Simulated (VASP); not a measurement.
# Cr in VASP: notebook

Cr is run at these levels: PBEsol; tasks: single point, relaxation of cell and atoms.

Program: VASP 6.6.1. These are calculated values, not measurements. Logs are shortened: lines on timing, memory, paths and dates and some standing lists are left out, and cuts for length are marked.

### Step 1. The cell of the first run

The typed cell holds 4 atoms: a = 2.426 Å, b = 2.426 Å, c = 8.005 Å, α = 90.00°, β = 90.00°, γ = 70.70°.

### Step 2. Single point, PBEsol

The input, INCAR:

```
ALGO = Normal
EDIFF = 1E-7
ENCUT = 520
GGA = PS
ISIF = 2
ISMEAR = 0
LASPH = T
LCHARG = F
LREAL = F
LWAVE = F
NBANDS = 32
NELM = 60
PREC = Accurate
SIGMA = 0.1
```

The input, KPOINTS:

```
k-points
0
Gamma
  6 6 4
```

The input, POSCAR:

```
Cr
1.0
    1.9786632375     -1.4035505754      0.0000000000
    1.9786632375      1.4035505754      0.0000000000
    0.0000000000      0.0000000000      8.0050289145
Cr
4
Direct
    0.7500834333      0.2499165667      0.1249989017
    0.7499165667      0.2500834333      0.6249989017
    0.2499165667      0.7500834333      0.8750010983
    0.2500834333      0.7499165667      0.3750010983
```

Potentials or basis: VASP PAW PBE potentials, release 64 (Cr_pv).

The run is started by

```bash
$ cat potpaw_PBE.64/Cr_pv/POTCAR > POTCAR
$ mpirun -np 1 vasp_std > vasp.out
```

OUTCAR:

```text
EDIFF = 1E-7
   ENCUT = 520
   GGA = PS
   ISIF = 2
   ISMEAR = 0
   LASPH = T
   LREAL = F
   NELM = 60
   PREC = Accurate

 ion  position               nearest neighbor table
   1  0.750  0.250  0.125-   3 2.44   4 2.44   4 2.44   3 2.44   3 2.81   3 2.81   4 2.81   4 2.81

   2  0.750  0.250  0.625-   4 2.44   3 2.44   3 2.44   4 2.44   4 2.81   4 2.81   3 2.81   3 2.81

   3  0.250  0.750  0.875-   1 2.44   2 2.44   2 2.44   1 2.44   1 2.81   1 2.81   2 2.81   2 2.81

   4  0.250  0.750  0.375-   2 2.44   1 2.44   1 2.44   2 2.44   2 2.81   2 2.81   1 2.81   1 2.81

  LATTYP: Found a base centered orthorhombic cell.
 ALAT       =     2.8071011508
 B/A-ratio  =     1.4097555672
 C/A-ratio  =     2.8517066128

  Lattice vectors:

 A1 = (  -1.9786632375,  -1.4035505754,   0.0000000000)
 A2 = (   1.9786632375,  -1.4035505754,   0.0000000000)
 A3 = (   0.0000000000,   0.0000000000,   8.0050289145)

Analysis of symmetry for initial positions (statically):
=====================================================================
 Subroutine PRICEL returns:
 Original cell was already a primitive cell.

 Routine SETGRP: Setting up the symmetry group for a
 base centered orthorhombic supercell.

 Subroutine GETGRP returns: Found  8 space group operations
 (whereof  4 operations were pure point group operations)
 out of a pool of  8 trial point group operations.

The static configuration has the point symmetry C_2h.
 The point group associated with its full space group is D_2h.

Analysis of symmetry for dynamics (positions and initial velocities):
=====================================================================
 Subroutine PRICEL returns:
 Original cell was already a primitive cell.

 Routine SETGRP: Setting up the symmetry group for a
 base centered orthorhombic supercell.

 Subroutine GETGRP returns: Found  8 space group operations
 (whereof  4 operations were pure point group operations)
 out of a pool of  8 trial point group operations.

The dynamic configuration has the point symmetry C_2h.
 The point group associated with its full space group is D_2h.

 Subroutine INISYM returns: Found  8 space group operations
 (whereof  4 operations are pure point group operations),
 and found     1 'primitive' translations

----------------------------------------------------------------------------------------

                                     Primitive cell

  volume of cell :      44.4624

  direct lattice vectors                    reciprocal lattice vectors
     1.978663237 -1.403550575  0.000000000     0.252695856 -0.356239389  0.000000000
     1.978663237  1.403550575  0.000000000     0.252695856  0.356239389  0.000000000
     0.000000000  0.000000000  8.005028915     0.000000000  0.000000000  0.124921473

  length of vectors
     2.425914760  2.425914760  8.005028915     0.436762748  0.436762748  0.124921473

  position of ions in fractional coordinates (direct lattice)
     0.750083433  0.249916567  0.124998902
     0.749916567  0.250083433  0.624998902
     0.249916567  0.750083433  0.875001098
     0.250083433  0.749916567  0.375001098

  ion indices of the primitive-cell ions
   primitive index   ion index
                 1           1
                 2           2
                 3           3
                 4           4

----------------------------------------------------------------------------------------

 KPOINTS: k-points

Automatic generation of k-mesh.
 Grid dimensions read from file:
 generate k-points for:    6    6    4

 Generating k-lattice:

  Cartesian coordinates                     Fractional coordinates (reciprocal lattice)
     0.042115976 -0.059373232  0.000000000     0.166666667  0.000000000  0.000000000
     0.042115976  0.059373232  0.000000000     0.000000000  0.166666667  0.000000000
     0.000000000  0.000000000  0.031230368     0.000000000  0.000000000  0.250000000

  Length of vectors
     0.072793791  0.072793791  0.031230368

  Shift w.r.t. Gamma in fractional coordinates (k-lattice)
     0.000000000  0.000000000  0.000000000

 Subroutine IBZKPT returns following result:
 ===========================================

 Found     39 irreducible k-points:

 Following reciprocal coordinates:
            Coordinates               Weight
  0.000000  0.000000  0.000000      1.000000
  0.166667  0.000000  0.000000      4.000000
  0.333333  0.000000  0.000000      4.000000
  0.500000  0.000000  0.000000      2.000000
  0.166667  0.166667  0.000000      2.000000
  0.333333  0.166667  0.000000      4.000000
[... 16 lines left out ...]
  0.333333  0.333333  0.250000      4.000000
  0.500000  0.333333  0.250000      8.000000
 [... further k-points ...]
   k-points           NKPTS =     39   k-points in BZ     NKDIM =     39   number of bands    NBANDS=     32
   number of dos      NEDOS =    301   number of ions     NIONS =      4
   total plane-waves  NPLWV =  19440
   dimension x,y,z NGX =    18 NGY =   18 NGZ =   60
   dimension x,y,z NGXF=    36 NGYF=   36 NGZF=  120
   ions per type =               4
   NGX,Y,Z   is equivalent  to a cutoff of  12.34, 12.34, 12.46 a.u.
   NGXF,Y,Z  is equivalent  to a cutoff of  24.67, 24.67, 24.92 a.u.
 SYSTEM =  unknown system
   PREC   = accura    normal or accurate (medium, high low for compatibility)
   ISTART =      0    job   : 0-new  1-cont  2-samecut
   ICHARG =      2    charge: 1-file 2-atom 10-const
   ISPIN  =      1    spin polarized calculation?
   LNONCOLLINEAR =      F non collinear calculations
   LSORBIT =      F    spin-orbit coupling
   LASPH  =      T    aspherical Exc in radial PAW
   ENCUT  =  520.0 eV  38.22 Ry    6.18 a.u.   4.51  4.51 14.88*2*pi/ulx,y,z
   NELM   =     60;   NELMIN=  2; NELMDL= -5     # of ELM steps
   EDIFF  = 0.1E-06   stopping-criterion for ELM
   LREAL  =      F    real-space projection
   EDIFFG = 0.1E-05   stopping-criterion for IOM
   NSW    =      0    number of steps for IOM
   IBRION =     -1    ionic relax: 0-MD 1-quasi-New 2-CG
   NFREE  =      0    steps in history (QN), initial steepest desc. (CG)
   ISIF   =      2    stress and relaxation
   ISYM   =      2    0-nonsym 1-usesym 2-fastsym
   POTIM  = 0.5000    time-step for ionic-motion
   TEBEG  =    0.0;   TEEND  =   0.0 temperature during run
   PSTRESS=    0.0 pullay stress
   NELECT =      48.0000    total number of electrons
   NUPDOWN=      -1.0000    fix difference up-down
   EMIN   =  10.00;   EMAX   =-10.00  energy-range for DOS
   EFERMI =   0.00;   METHOD = LEGACY
   ISMEAR =     0;   SIGMA  =   0.10  broadening in eV -4-tet -1-fermi 0-gaus
   EFERMI_NEDOS =   21; number of points for ismear=-14 and -15
   IALGO  =     38    algorithm
   IMIX   =      4    mixing-type and parameters
     AMIX     =   0.40;   BMIX     =  1.00
     AMIX_MAG =   1.60;   BMIX_MAG =  1.00
  volume/ion in A,a.u.               =      11.12        75.01
  Fermi-wavevector in a.u.,A,eV,Ry     =   1.679413  3.173631 38.374273  2.820430
  Thomas-Fermi vector in A             =   2.763330
   LORBIT       =      0    0 simple, 1 ext, 2 COOP (PROOUT), +10 PAW based schemes
   GGA     = PS    functional components
   LHFCALC =     F    Hartree Fock is set to
   AEXX    =    0.0000 exact exchange contribution
   IVDW    =     0    specifies the selected vdW correction
   LEPSILON=     F    determine dielectric tensor
   LRPA    =     F    only Hartree local field effects (RPA)
 non-spin polarized calculation
 Gauss-broadening in eV      SIGMA  =   0.10
  energy-cutoff  :      520.00
  volume of cell :       44.46
 maximum number of plane-waves:      1227
   NGX =  9   NGY =  9   NGZ = 29

 number of electron      47.9999951 magnetization

 Free energy of the ion-electron system (eV)
  ---------------------------------------------------
  ext. energy  EPLUGINS =         0.00000000
  ---------------------------------------------------
  free energy    TOTEN  =       -41.08239155 eV

  energy without entropy =      -41.06945410  energy(sigma->0) =      -41.07592282

 E-fermi :  11.4348     XC(G=0): -14.0596

 val. band max:       11.4007478682   @ k =  -0.3333   0.3333   0.2500
 cond. band min:      11.4480401130   @ k =   0.3333   0.3333   0.0000
 fundamental gap:      0.0472922448
 Fermi energy:        11.4347997215

 k-point     1 :       0.0000    0.0000    0.0000
  band No.  band energies     occupation
      1     -32.1822      2.00000
      2     -31.6824      2.00000
      3     -31.6824      2.00000
      4     -31.4422      2.00000
      5     -31.2884      2.00000
      6     -31.2884      2.00000
[... 24 lines left out ...]
     31      12.5703      0.00000
     32      12.6045      0.00000

 k-point     2 :       0.1667    0.0000    0.0000
  band No.  band energies     occupation
      1     -32.0906      2.00000
      2     -31.7603      2.00000
      3     -31.7602      2.00000
      4     -31.5478      2.00000
      5     -31.3407      2.00000
      6     -31.3294      2.00000
[... 24 lines left out ...]
     31      12.8389      0.00000
     32      12.8390      0.00000

 k-point     3 :       0.3333    0.0000    0.0000
  band No.  band energies     occupation
      1     -32.0205      2.00000
      2     -32.0205      2.00000
      3     -31.8561      2.00000
      4     -31.8553      2.00000
      5     -31.7667      2.00000
      6     -31.4364      2.00000
[... 24 lines left out ...]
     31      12.9915      0.00000
     32      12.9917      0.00000

 k-point     4 :       0.5000    0.0000    0.0000
  band No.  band energies     occupation
      1     -32.1819      2.00000
      2     -32.1819      2.00000
      3     -31.9985      2.00000
      4     -31.9985      2.00000
      5     -31.5749      2.00000
      6     -31.5749      2.00000
[... 24 lines left out ...]
     31      13.1073      0.00000
     32      13.1073      0.00000

 k-point     5 :       0.1667    0.1667    0.0000
  band No.  band energies     occupation
      1     -32.0984      2.00000
      2     -31.6659      2.00000
      3     -31.6659      2.00000
      4     -31.5443      2.00000
      5     -31.3957      2.00000
      6     -31.3829      2.00000
[... 584 lines left out ...]
     31      13.0167      0.00000
     32      13.3414      0.00000

 k-point    22 :      -0.1667    0.1667    0.2500
  band No.  band energies     occupation
      1     -31.9434      2.00000
      2     -31.9368      2.00000
      3     -31.7926      2.00000
      4     -31.5518      2.00000
      5     -31.5427      2.00000
      6     -31.3828      2.00000
[... 24 lines left out ...]
     31      12.8867      0.00000
     32      12.9637      0.00000

 k-point    23 :       0.3333    0.3333    0.2500
  band No.  band energies     occupation
      1     -31.9227      2.00000
      2     -31.9059      2.00000
      3     -31.8703      2.00000
      4     -31.8190      2.00000
      5     -31.7314      2.00000
      6     -31.6896      2.00000
[... 24 lines left out ...]
     31      13.0566      0.00000
     32      13.2041      0.00000

 k-point    24 :       0.5000    0.3333    0.2500
  band No.  band energies     occupation
      1     -32.0602      2.00000
      2     -32.0031      2.00000
      3     -31.9573      2.00000
      4     -31.9226      2.00000
      5     -31.7714      2.00000
      6     -31.7512      2.00000
[... 24 lines left out ...]
     31      13.7648      0.00000
     32      14.0660      0.00000

 [... further k-points ...]

------------------------ aborting loop because EDIFF is reached ----------------------------------------

  FORCE on cell =-STRESS in cart. coord.  units (eV):
  Direction    XX          YY          ZZ          XY          YZ          ZX
  --------------------------------------------------------------------------------------
  -------------------------------------------------------------------------------------
  Total       -0.1512106     -0.1415548     -0.1373905      0.0000000      0.0000000      0.0000000
  in kB       -5.4487878     -5.1008468     -4.9507884      0.0000000      0.0000000      0.0000000
  external PRESSURE =      -5.1668076 kB  Pullay stress =       0.0000000 kB

 VOLUME and BASIS-vectors are now :
 -----------------------------------------------------------------------------
  energy-cutoff  :      520.00
  volume of cell :       44.46
      direct lattice vectors                 reciprocal lattice vectors
     1.978663237 -1.403550575  0.000000000     0.252695856 -0.356239389  0.000000000
     1.978663237  1.403550575  0.000000000     0.252695856  0.356239389  0.000000000
     0.000000000  0.000000000  8.005028915     0.000000000  0.000000000  0.124921473

 POSITION                                       TOTAL-FORCE (eV/Angst)
 -----------------------------------------------------------------------------------
      1.97866     -0.70201      1.00062         0.000000      0.000968      0.000219
      1.97866     -0.70154      5.00313         0.000000     -0.000968      0.000219
      1.97866      0.70201      7.00441         0.000000     -0.000968     -0.000219
      1.97866      0.70154      3.00189         0.000000      0.000968     -0.000219
 -----------------------------------------------------------------------------------
    total drift:                                0.000000     -0.000000     -0.000000

  FREE ENERGIE OF THE ION-ELECTRON SYSTEM (eV)
  ---------------------------------------------------
  free  energy   TOTEN  =       -41.0823915478 eV

  energy  without entropy=      -41.0694541013  energy(sigma->0) =      -41.07592282
```

Run time: 30 s. Hardware: 1 thread of Intel Xeon 6975P-C (Granite Rapids), shared host; peak memory 0.16 GiB.

What came out:

```yaml
Free_energy: -41.0824 eV
Pressure: -0.5 GPa
Band_gap_on_the_k_mesh: zero (bands 24 and 25 overlap by 1.55 eV)
```

Caveat: the k points lie up to 0.46 Å⁻¹ apart, too coarse for converged energies and pressures of a metal; the PAW data sets were made with another functional, which shifts forces and pressure a little; the run has no spin polarisation. Spin polarisation is off, so any magnetic state and its effect on volume and gap are missing.

### Step 3. Single point, PBEsol

The input, INCAR:

```
SYSTEM = Cr
ALGO = Normal
EDIFF = 1E-7
ENCUT = 520
GGA = PS
ISIF = 2
ISMEAR = 0
LASPH = .True.
LCHARG = .False.
LREAL = .False.
LWAVE = .False.
NBANDS = 12
NELM = 60
PREC = Accurate
SIGMA = 0.1
```

The input, KPOINTS:

```
k-points
0
Gamma
  28 28 28
  0 0 0
```

The input, POSCAR:

```
Cr
1.0
   -1.4071590868      1.4071590868      1.4071590868
    1.4071590868     -1.4071590868      1.4071590868
    1.4071590868      1.4071590868     -1.4071590868
Cr
1
Direct
    0.0000000000      0.0000000000      0.0000000000
```

Potentials or basis: VASP PAW PBE potentials, release 64 (Cr_pv).

The run is started by

```bash
$ cat potpaw_PBE.64/Cr_pv/POTCAR > POTCAR
$ mpirun -np 1 vasp_std > vasp.out
```

OUTCAR:

```text
SYSTEM = Cr
   EDIFF = 1E-7
   ENCUT = 520
   GGA = PS
   ISIF = 2
   ISMEAR = 0
   LASPH = .True.
   LREAL = .False.
   NELM = 60
   PREC = Accurate

 ion  position               nearest neighbor table
   1  0.000  0.000  0.000-

  LATTYP: Found a body centered cubic cell.
 ALAT       =     2.8143181736

  Lattice vectors:

 A1 = (  -1.4071590868,   1.4071590868,   1.4071590868)
 A2 = (   1.4071590868,  -1.4071590868,   1.4071590868)
[... 530 lines left out ...]
      3     -31.2022      2.00000
      4       6.6121      2.00000
      5       9.1009      2.00000
      6      10.4668      2.00000
      7      12.3463      0.00000
      8      12.7701      0.00000
      9      13.3052      0.00000
     10      18.4464      0.00000
     11      25.3413      0.00000
     12      29.9714      0.00000

 [... further k-points ...]
[... 5 lines left out ...]
  --------------------------------------------------------------------------------------
  -------------------------------------------------------------------------------------
  Total       -0.0401577     -0.0401577     -0.0401577     -0.0000000      0.0000000      0.0000000
  in kB       -5.7728495     -5.7728495     -5.7728495     -0.0000000      0.0000000      0.0000000
  external PRESSURE =      -5.7728495 kB  Pullay stress =       0.0000000 kB

 VOLUME and BASIS-vectors are now :
 -----------------------------------------------------------------------------
  energy-cutoff  :      520.00
  volume of cell :       11.15
      direct lattice vectors                 reciprocal lattice vectors
    -1.407159087  1.407159087  1.407159087     0.000000000  0.355325851  0.355325851
     1.407159087 -1.407159087  1.407159087     0.355325851  0.000000000  0.355325851
     1.407159087  1.407159087 -1.407159087     0.355325851  0.355325851  0.000000000

 POSITION                                       TOTAL-FORCE (eV/Angst)
 -----------------------------------------------------------------------------------
      0.00000      0.00000      0.00000        -0.000000      0.000000     -0.000000
 -----------------------------------------------------------------------------------
    total drift:                                0.000000      0.000000      0.000000

  FREE ENERGIE OF THE ION-ELECTRON SYSTEM (eV)
  ---------------------------------------------------
  free  energy   TOTEN  =       -10.2447104738 eV

  energy  without entropy=      -10.2417330427  energy(sigma->0) =      -10.24322176
```

OSZICAR:

```text
N       E                     dE             d eps       ncg     rms          rms(c)
DAV:   1     0.777042072624E+02    0.77704E+02   -0.70386E+03 15128   0.120E+03
DAV:   2    -0.109241812464E+02   -0.88628E+02   -0.85446E+02 15324   0.296E+02
DAV:   3    -0.120759197307E+02   -0.11517E+01   -0.11460E+01 16556   0.403E+01
DAV:   4    -0.120816829953E+02   -0.57633E-02   -0.57631E-02 15840   0.285E+00
DAV:   5    -0.120817496201E+02   -0.66625E-04   -0.66625E-04 16324   0.281E-01    0.144E+01
DAV:   6    -0.102797525407E+02    0.18020E+01   -0.45821E+00 15696   0.365E+01    0.202E+00
DAV:   7    -0.102577701766E+02    0.21982E-01   -0.51340E-02 15468   0.289E+00    0.107E+00
DAV:   8    -0.102447091647E+02    0.13061E-01   -0.28269E-03 16244   0.860E-01    0.128E-01
DAV:   9    -0.102447177532E+02   -0.85885E-05   -0.43308E-04 15176   0.331E-01    0.270E-02
DAV:  10    -0.102447142201E+02    0.35331E-05   -0.12285E-05 16544   0.630E-02    0.902E-03
DAV:  11    -0.102447104458E+02    0.37743E-05   -0.38393E-07 15564   0.829E-03    0.101E-03
DAV:  12    -0.102447104738E+02   -0.27992E-07   -0.65712E-09  7996   0.117E-03
   1 F= -.10244710E+02 E0= -.10243222E+02  d E =-.297743E-02
```

stdout:

```text
POSCAR found type information on POSCAR Cr
 POSCAR found :  1 types and       1 ions
 scaLAPACK will be used
 -----------------------------------------------------------------------------
|                                                                             |
|                                                                             |
|     You enforced a specific xc type in the INCAR file but a different       |
|     I HOPE YOU KNOW WHAT YOU ARE DOING!                                     |
|                                                                             |
 -----------------------------------------------------------------------------

 LDA part: xc-table for (Slater+PW92), standard interpolation
 POSCAR, INCAR and KPOINTS ok, starting setup
 FFT: planning ... GRIDC
 FFT: planning ... GRID_SOFT
 FFT: planning ... GRID
 WAVECAR not read
 entering main loop
```

Run time: 35 s. Hardware: 1 thread of Intel Xeon 6975P-C (Granite Rapids), shared host; peak memory 0.18 GiB.

Results:

```
Free energy            : -10.2447 eV
Pressure               : -0.6 GPa
Band gap on the k mesh : zero (bands 6 and 7 overlap by 3.55 eV)
```

Caveat: an empty level that is flat over the whole mesh can mark a ghost state of the potentials, or a narrow d or f band; the PAW data sets were made with another functional, which shifts forces and pressure a little; the run has no spin polarisation. Spin polarisation is off, so any magnetic state and its effect on volume and gap are missing.

[end of part 1 of 2]

The gap in the log of VASP goes by the Fermi energy; the results here count the filled bands.